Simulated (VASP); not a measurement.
Runs of VASP 6.6.1 on ScAl. The typed cell holds 4 atoms: a = 5.813 Å, b = 5.678 Å, c = 3.746 Å, α = 89.73°, β = 89.26°, γ = 135.21°. 

```tsv
k mesh	gap on the mesh (eV)	pressure (GPa)	largest force (eV/Å)
4 × 4 × 4	none	-3.3	0.58
6 × 6 × 6	none	(a)	0.64
1 × 1 × 1	-	-6.9	1.55
2 × 2 × 2	none	(b)	0.63
2 × 2 × 4	none	-3.4	0.62
8 × 8 × 8	none	-3.2	0.66
```

Alike in all rows: task single point; level PBEsol; potentials or basis VASP PAW PBE potentials, release 64 (Sc_sv, Al); no spin polarisation; cell as given; cutoff (eV) 520; smearing gaussian 0.1 eV.

**Question.** Fill in the values left out.

**Answer.** (a) -3.1; (b) -3.9.

Caveats: some runs use coarse meshes; the PAW data sets were made with another functional, which shifts forces and pressure a little; the cell stands under tension (at least some runs).

A gap of «none» marks levels without a gap at the run's occupations.

Time and hardware: 6 timed runs behind this (PBEsol single point; inputs of 4 atoms) took 4.4 s to 5.7 min of wall time each (median 31 s), on one MPI rank of AMD EPYC 9R45 (Zen 5). Launch command of the longest: `mpirun -np 1 vasp_std > vasp.out`. The hosts were shared with other jobs.
